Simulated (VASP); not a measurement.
# Si in VASP: notebook

The runs below take Si through single point, with PBEsol.

All numbers are computed with VASP 6.6.1; they aren't measurements. Logs are shortened: lines on timing, memory, paths and dates and some standing lists are left out, and cuts for length are marked.

### Step 1. The cell of the first run

It takes space group Fd-3m (No. 227, cubic). The conventional cell has a = 5.433 Å, b = 5.433 Å, c = 5.433 Å, α = 90.00°, β = 90.00°, γ = 90.00°. Si (site symmetry -43m) has 4 Si at 2.35 Å within 3.1 Å.

### Step 2. Single point, PBEsol

The input, INCAR:

```
ALGO = Normal
EDIFF = 1E-6
ENCUT = 400
GGA = PS
GGA_COMPAT = F
ISIF = 2
ISMEAR = -1
LASPH = T
LCHARG = F
LREAL = F
LWAVE = F
NBANDS = 16
NELM = 120
PREC = Accurate
SIGMA = 0.05
```

The input, KPOINTS:

```
k-points
0
Gamma
  6 4 6
```

The input, POSCAR:

```
Si
1.0
    2.7163950000     -2.7163950000      0.0000000000
    0.0000000000      0.0000000000      5.4327900000
   -2.7163950000     -2.7163950000      0.0000000000
Si
4
Direct
    0.0000000000      0.0000000000      0.0000000000
    0.0000000000      0.2500000000      0.5000000000
    0.5000000000      0.5000000000      0.5000000000
    0.5000000000      0.7500000000      0.0000000000
```

Potentials or basis: VASP PAW PBE potentials, release 64 (Si).

The run is started by

```sh
$ cat potpaw_PBE.64/Si/POTCAR > POTCAR
$ mpirun -np 1 vasp_std > vasp.out
```

OUTCAR:

```text
EDIFF = 1E-6
   ENCUT = 400
   GGA = PS
   ISIF = 2
   ISMEAR = -1
   LASPH = T
   LREAL = F
   NELM = 120
   PREC = Accurate

 ion  position               nearest neighbor table
   1  0.000  0.000  0.000-   2 2.35   4 2.35   2 2.35   4 2.35
   2  0.000  0.250  0.500-   1 2.35   3 2.35   1 2.35   3 2.35
   3  0.500  0.500  0.500-   2 2.35   4 2.35   4 2.35   2 2.35
   4  0.500  0.750  0.000-   1 2.35   3 2.35   3 2.35   1 2.35

  LATTYP: Found a simple tetragonal cell.
 ALAT       =     3.8415626498
 C/A-ratio  =     1.4142135624

  Lattice vectors:

 A1 = (  -2.7163950000,   2.7163950000,   0.0000000000)
 A2 = (  -2.7163950000,  -2.7163950000,   0.0000000000)
 A3 = (   0.0000000000,   0.0000000000,   5.4327900000)

Analysis of symmetry for initial positions (statically):
=====================================================================
 Subroutine PRICEL returns following result:

  LATTYP: Found a face centered cubic cell.
 ALAT       =     5.4327900000

  Lattice vectors:

 A1 = (  -2.7163950000,   0.0000000000,   2.7163950000)
 A2 = (  -2.7163950000,  -2.7163950000,   0.0000000000)
 A3 = (   0.0000000000,  -2.7163950000,   2.7163950000)

   2 primitive cells build up your supercell.

 Routine SETGRP: Setting up the symmetry group for a
 simple tetragonal supercell.

 Subroutine GETGRP returns: Found 16 space group operations
 (whereof  8 operations were pure point group operations)
 out of a pool of 16 trial point group operations.

The static configuration has the point symmetry D_2d.
 The point group associated with its full space group is D_4h.

Analysis of symmetry for dynamics (positions and initial velocities):
=====================================================================
 Subroutine PRICEL returns following result:

  LATTYP: Found a face centered cubic cell.
 ALAT       =     5.4327900000

  Lattice vectors:

 A1 = (  -2.7163950000,   0.0000000000,   2.7163950000)
 A2 = (  -2.7163950000,  -2.7163950000,   0.0000000000)
 A3 = (   0.0000000000,  -2.7163950000,   2.7163950000)

   2 primitive cells build up your supercell.

 Routine SETGRP: Setting up the symmetry group for a
 simple tetragonal supercell.

 Subroutine GETGRP returns: Found 16 space group operations
 (whereof  8 operations were pure point group operations)
 out of a pool of 16 trial point group operations.

The dynamic configuration has the point symmetry D_2d.
 The point group associated with its full space group is D_4h.

 Subroutine INISYM returns: Found 16 space group operations
 (whereof  8 operations are pure point group operations),
 and found     2 'primitive' translations

----------------------------------------------------------------------------------------

                                     Primitive cell

  volume of cell :      40.0875

  direct lattice vectors                    reciprocal lattice vectors
    -2.716395000  0.000000000  2.716395000    -0.184067487  0.184067487  0.184067487
    -2.716395000 -2.716395000  0.000000000    -0.184067487 -0.184067487 -0.184067487
     0.000000000 -2.716395000  2.716395000     0.184067487 -0.184067487  0.184067487

  length of vectors
     3.841562650  3.841562650  3.841562650     0.318814239  0.318814239  0.318814239

  position of ions in fractional coordinates (direct lattice)
     0.000000000  0.000000000  0.000000000
     0.250000000  0.250000000  0.250000000

  ion indices of the primitive-cell ions
   primitive index   ion index
                 1           1
                 2           2

----------------------------------------------------------------------------------------

 KPOINTS: k-points

Automatic generation of k-mesh.
 Grid dimensions read from file:
 generate k-points for:    6    4    6

 Generating k-lattice:

  Cartesian coordinates                     Fractional coordinates (reciprocal lattice)
     0.030677914 -0.030677914  0.000000000     0.166666667  0.000000000  0.000000000
     0.000000000  0.000000000  0.046016872     0.000000000  0.250000000  0.000000000
    -0.030677914 -0.030677914  0.000000000     0.000000000  0.000000000  0.166666667

  Length of vectors
     0.043385123  0.046016872  0.043385123

  Shift w.r.t. Gamma in fractional coordinates (k-lattice)
     0.000000000  0.000000000  0.000000000

 Subroutine IBZKPT returns following result:
 ===========================================

 Found     30 irreducible k-points:

 Following reciprocal coordinates:
            Coordinates               Weight
  0.000000  0.000000  0.000000      1.000000
  0.166667  0.000000  0.000000      4.000000
  0.333333  0.000000  0.000000      4.000000
  0.500000  0.000000  0.000000      2.000000
  0.000000  0.250000  0.000000      2.000000
  0.166667  0.250000  0.000000      8.000000
[... 16 lines left out ...]
  0.500000  0.000000  0.333333      4.000000
  0.333333  0.250000  0.333333      8.000000
 [... further k-points ...]
   k-points           NKPTS =     30   k-points in BZ     NKDIM =     30   number of bands    NBANDS=     16
   number of dos      NEDOS =    301   number of ions     NIONS =      4
   total plane-waves  NPLWV =  28224
   dimension x,y,z NGX =    28 NGY =   36 NGZ =   28
   dimension x,y,z NGXF=    56 NGYF=   72 NGZF=   56
   ions per type =               4
   NGX,Y,Z   is equivalent  to a cutoff of  12.12, 11.02, 12.12 a.u.
   NGXF,Y,Z  is equivalent  to a cutoff of  24.23, 22.03, 24.23 a.u.
 SYSTEM =  unknown system
   PREC   = accura    normal or accurate (medium, high low for compatibility)
   ISTART =      0    job   : 0-new  1-cont  2-samecut
   ICHARG =      2    charge: 1-file 2-atom 10-const
   ISPIN  =      1    spin polarized calculation?
   LNONCOLLINEAR =      F non collinear calculations
   LSORBIT =      F    spin-orbit coupling
   LASPH  =      T    aspherical Exc in radial PAW
   ENCUT  =  400.0 eV  29.40 Ry    5.42 a.u.   6.26  8.86  6.26*2*pi/ulx,y,z
   NELM   =    120;   NELMIN=  2; NELMDL= -5     # of ELM steps
   EDIFF  = 0.1E-05   stopping-criterion for ELM
   LREAL  =      F    real-space projection
   EDIFFG = 0.1E-04   stopping-criterion for IOM
   NSW    =      0    number of steps for IOM
   IBRION =     -1    ionic relax: 0-MD 1-quasi-New 2-CG
   NFREE  =      0    steps in history (QN), initial steepest desc. (CG)
   ISIF   =      2    stress and relaxation
   ISYM   =      2    0-nonsym 1-usesym 2-fastsym
   POTIM  = 0.5000    time-step for ionic-motion
   TEBEG  =    0.0;   TEEND  =   0.0 temperature during run
   PSTRESS=    0.0 pullay stress
   NELECT =      16.0000    total number of electrons
   NUPDOWN=      -1.0000    fix difference up-down
   EMIN   =  10.00;   EMAX   =-10.00  energy-range for DOS
   EFERMI =   0.00;   METHOD = LEGACY
   ISMEAR =    -1;   SIGMA  =   0.05  broadening in eV -4-tet -1-fermi 0-gaus
   EFERMI_NEDOS =   21; number of points for ismear=-14 and -15
   IALGO  =     38    algorithm
   IMIX   =      4    mixing-type and parameters
     AMIX     =   0.40;   BMIX     =  1.00
     AMIX_MAG =   1.60;   BMIX_MAG =  1.00
  volume/ion in A,a.u.               =      20.04       135.26
  Fermi-wavevector in a.u.,A,eV,Ry     =   0.956684  1.807871 12.452658  0.915245
  Thomas-Fermi vector in A             =   2.085634
   LORBIT       =      0    0 simple, 1 ext, 2 COOP (PROOUT), +10 PAW based schemes
   GGA     = PS    functional components
   LHFCALC =     F    Hartree Fock is set to
   AEXX    =    0.0000 exact exchange contribution
   IVDW    =     0    specifies the selected vdW correction
   LEPSILON=     F    determine dielectric tensor
   LRPA    =     F    only Hartree local field effects (RPA)
 non-spin polarized calculation
  energy-cutoff  :      400.00
  volume of cell :       80.17
 maximum number of plane-waves:      1480
 NGX is ok and might be reduce to    28
   NGX = 13   NGY = 17   NGZ = 13

 number of electron      15.9999997 magnetization

 Free energy of the ion-electron system (eV)
  ---------------------------------------------------
  ext. energy  EPLUGINS =         0.00000000
  ---------------------------------------------------
  free energy    TOTEN  =       -22.96895233 eV

  energy without entropy =      -22.96875002  energy(sigma->0) =      -22.96885117

 E-fermi :   6.0325     XC(G=0):  -9.5481

 val. band max:        5.7814912398   @ k =   0.0000   0.0000   0.0000
 cond. band min:       6.2849318302   @ k =   0.0000   0.2500   0.0000
 fundamental gap:      0.5034405904
 Fermi energy:         6.0324803988

 k-point     1 :       0.0000    0.0000    0.0000
  band No.  band energies     occupation
      1      -6.2020      2.00000
      2      -2.0451      2.00000
      3      -2.0451      2.00000
      4       2.9094      2.00000
      5       2.9094      2.00000
      6       5.7808      1.98706
[... 8 lines left out ...]
     15      13.4693      0.00000
     16      13.4726      0.00000

 k-point     2 :       0.1667    0.0000    0.0000
  band No.  band energies     occupation
      1      -5.9594      2.00000
      2      -2.1819      2.00000
      3      -1.7826      2.00000
      4       1.8871      2.00000
      5       3.1035      2.00000
      6       4.1818      2.00000
[... 8 lines left out ...]
     15      12.5414      0.00000
     16      13.2974      0.00000

 k-point     3 :       0.3333    0.0000    0.0000
  band No.  band energies     occupation
      1      -5.2494      2.00000
      2      -2.9213      2.00000
      3      -0.9995      2.00000
      4       1.3101      2.00000
      5       2.0523      2.00000
      6       3.3329      2.00000
[... 8 lines left out ...]
     15      11.8079      0.00000
     16      12.2092      0.00000

 k-point     4 :       0.5000    0.0000    0.0000
  band No.  band energies     occupation
      1      -4.1498      2.00000
      2      -4.1498      2.00000
      3       0.2899      2.00000
      4       0.2899      2.00000
      5       1.9791      2.00000
      6       1.9791      2.00000
[... 8 lines left out ...]
     15      11.8420      0.00000
     16      11.8420      0.00000

 k-point     5 :       0.0000    0.2500    0.0000
  band No.  band energies     occupation
      1      -5.9283      2.00000
      2      -3.8003      2.00000
      3       0.0317      2.00000
      4       3.1557      2.00000
      5       3.1557      2.00000
      6       4.4431      2.00000
[... 8 lines left out ...]
     15      12.2153      0.00000
     16      13.7767      0.00000

 k-point     6 :       0.1667    0.2500    0.0000
  band No.  band energies     occupation
      1      -5.6907      2.00000
      2      -3.6312      2.00000
      3      -0.2251      2.00000
      4       2.3770      2.00000
      5       2.8533      2.00000
      6       3.3399      2.00000
[... 8 lines left out ...]
     15      12.4152      0.00000
     16      12.5444      0.00000
[... 267 lines left out ...]
 k-point    21 :       0.5000    0.5000    0.1667
  band No.  band energies     occupation
      1      -3.6129      2.00000
      2      -3.6129      2.00000
      3      -1.1130      2.00000
      4      -1.1130      2.00000
      5       3.1567      2.00000
      6       3.1567      2.00000
[... 8 lines left out ...]
     15      13.7410      0.00000
     16      13.7414      0.00000

 k-point    22 :       0.3333    0.0000    0.3333
  band No.  band energies     occupation
      1      -4.2921      2.00000
      2      -1.9211      2.00000
      3      -1.9211      2.00000
      4       0.7672      2.00000
      5       2.0899      2.00000
      6       2.0899      2.00000
[... 8 lines left out ...]
     15      13.0029      0.00000
     16      13.0030      0.00000

 k-point    23 :       0.5000    0.0000    0.3333
  band No.  band energies     occupation
      1      -3.1809      2.00000
      2      -3.1809      2.00000
      3      -0.7221      2.00000
      4      -0.7221      2.00000
      5       2.6251      2.00000
      6       2.6251      2.00000
[... 8 lines left out ...]
     15      14.5557      0.00000
     16      14.5557      0.00000

 k-point    24 :       0.3333    0.2500    0.3333
  band No.  band energies     occupation
      1      -4.0705      2.00000
      2      -2.6485      2.00000
      3      -1.2498      2.00000
      4       0.3871      2.00000
      5       1.3336      2.00000
      6       2.5355      2.00000
[... 8 lines left out ...]
     15      12.8852      0.00000
     16      12.9768      0.00000

 [... further k-points ...]

------------------------ aborting loop because EDIFF is reached ----------------------------------------

  FORCE on cell =-STRESS in cart. coord.  units (eV):
  Direction    XX          YY          ZZ          XY          YZ          ZX
  --------------------------------------------------------------------------------------
  -------------------------------------------------------------------------------------
  Total        0.1355807      0.1355807     -0.0065993      0.0000000      0.0000000     -0.0000000
  in kB        2.7093794      2.7093794     -0.1318774      0.0000000      0.0000000     -0.0000000
  external PRESSURE =       1.7622938 kB  Pullay stress =       0.0000000 kB

 VOLUME and BASIS-vectors are now :
 -----------------------------------------------------------------------------
  energy-cutoff  :      400.00
  volume of cell :       80.17
      direct lattice vectors                 reciprocal lattice vectors
     2.716395000 -2.716395000  0.000000000     0.184067487 -0.184067487  0.000000000
     0.000000000  0.000000000  5.432790000     0.000000000  0.000000000  0.184067487
    -2.716395000 -2.716395000  0.000000000    -0.184067487 -0.184067487  0.000000000

 POSITION                                       TOTAL-FORCE (eV/Angst)
 -----------------------------------------------------------------------------------
      0.00000      0.00000      0.00000         0.000000     -0.000000      0.000000
     -1.35820     -1.35820      1.35820        -0.000000      0.000000      0.000000
      0.00000     -2.71639      2.71639         0.000000     -0.000000      0.000000
      1.35820     -1.35820      4.07459         0.000000      0.000000      0.000000
 -----------------------------------------------------------------------------------
    total drift:                                0.000000      0.000000      0.000000

  FREE ENERGIE OF THE ION-ELECTRON SYSTEM (eV)
  ---------------------------------------------------
  free  energy   TOTEN  =       -22.9689523252 eV

  energy  without entropy=      -22.9687500238  energy(sigma->0) =      -22.96885117
```

Wall time 20 s (1 thread of Intel Xeon 8481C, shared host); peak memory 0.17 GiB.

Results:

| Property | Result |
| --- | --- |
| Free energy | -22.9690 eV |
| Pressure | 0.2 GPa |
| Band gap on the k mesh | 0.50 eV |

Levels at points of the mesh, in eV from the valence-band top:
```tsv
k point	band 6	band 7	band 8	band 9	band 10	band 11
(0.00, 0.00, 0.00)	0.00	0.00	0.00	0.59	0.59	2.52
(0.50, 0.00, 0.00)	-3.80	-1.34	-1.34	2.36	2.36	4.74
(0.00, 0.50, 0.00)	-1.91	-1.91	-1.91	1.03	1.03	3.02
(0.50, 0.50, 0.00)	-1.20	-1.20	-1.20	1.46	1.46	3.27
(0.50, 0.00, 0.50)	-2.87	-2.87	-2.87	0.59	0.59	0.59
(0.50, 0.50, 0.50)	-3.90	-3.90	-3.90	4.17	4.17	4.17
```

Caveat: the PAW data sets were made with another functional, which shifts forces and pressure a little.

### Step 3. Single point, PBEsol

The input, INCAR:

```
PREC     = Accurate       # precision mode
ENCUT    = 400            # plane-wave cutoff, eV
EDIFF    = 1E-6           # SCF threshold, eV
ISMEAR   = -1             # smearing method
SIGMA    = 0.05           # smearing width, eV
LREAL    = False          # projectors in reciprocal space
LASPH    = True           # aspherical terms in the spheres
NELM     = 120            # most SCF steps
ALGO     = Normal         # electronic algorithm
ISIF     = 2              # what is computed and relaxed
LWAVE    = False          # write WAVECAR
LCHARG   = False          # write CHGCAR
GGA      = PS             # functional
NBANDS   = 16             # bands
GGA_COMPAT= False
```

The input, KPOINTS:

```
regular mesh
0
Gamma
  6 4 6
```

The input, POSCAR:

```
Si
1.0
    2.7163950000     -2.7163950000      0.0000000000
    0.0000000000      0.0000000000      5.4327900000
   -2.7188356921     -2.7188356921      0.0000000000
Si
4
Direct
    0.0000000000      0.0000860000      0.0000000000
    0.0000000000      0.2499140000      0.5000000000
    0.5000000000      0.5000860000      0.5000000000
    0.5000000000      0.7499140000      0.0000000000
```

Potentials or basis: VASP PAW PBE potentials, release 64 (Si).

The run is started by

```sh
$ cat potpaw_PBE.64/Si/POTCAR > POTCAR
$ mpirun -np 1 vasp_std > vasp.out
```

Run time: 22 s. Hardware: 1 thread of Intel Xeon 8481C, shared host; peak memory 0.18 GiB.

It converged, with:

```
Free energy            : -22.9690 eV
Pressure               : 0.1 GPa
Largest force          : 0.004 eV/Å
Band gap on the k mesh : 0.50 eV
```

Forces on the atoms (eV/Å):
```
Si   0.000  0.000 -0.004
Si   0.000  0.000  0.004
Si   0.000  0.000 -0.004
Si   0.000  0.000  0.004
```

Stress tensor (GPa, compression positive):
```
 0.17 -0.06  0.00
-0.06  0.17  0.00
 0.00  0.00 -0.07
```

Levels at points of the mesh, in eV from the valence-band top:
| k point | band 5 | band 6 | band 7 | band 8 | band 9 | band 10 | band 11 | band 12 |
| --- | --- | --- | --- | --- | --- | --- | --- | --- |
| (0.00, 0.00, 0.00) | -2.87 | -0.01 | 0.00 | 0.00 | 0.58 | 0.59 | 2.51 | 2.51 |
| (0.50, 0.00, 0.00) | -3.80 | -3.80 | -1.35 | -1.35 | 2.35 | 2.35 | 4.73 | 4.73 |
| (0.00, 0.50, 0.00) | -1.92 | -1.92 | -1.91 | -1.91 | 1.03 | 1.03 | 3.02 | 3.02 |
| (0.50, 0.50, 0.00) | -1.21 | -1.21 | -1.21 | -1.21 | 1.45 | 1.45 | 3.26 | 3.26 |
| (0.00, 0.00, 0.50) | -3.80 | -3.80 | -1.34 | -1.34 | 2.36 | 2.36 | 4.74 | 4.74 |
| (0.50, 0.00, 0.50) | -2.87 | -2.87 | -2.87 | -2.87 | 0.59 | 0.59 | 0.59 | 0.59 |
| (0.00, 0.50, 0.50) | -1.20 | -1.20 | -1.20 | -1.20 | 1.46 | 1.46 | 3.27 | 3.27 |
| (0.50, 0.50, 0.50) | -3.91 | -3.91 | -3.91 | -3.91 | 4.17 | 4.17 | 4.17 | 4.17 |

Caveat: the PAW data sets were made with another functional, which shifts forces and pressure a little. A k mesh can miss the band edges.
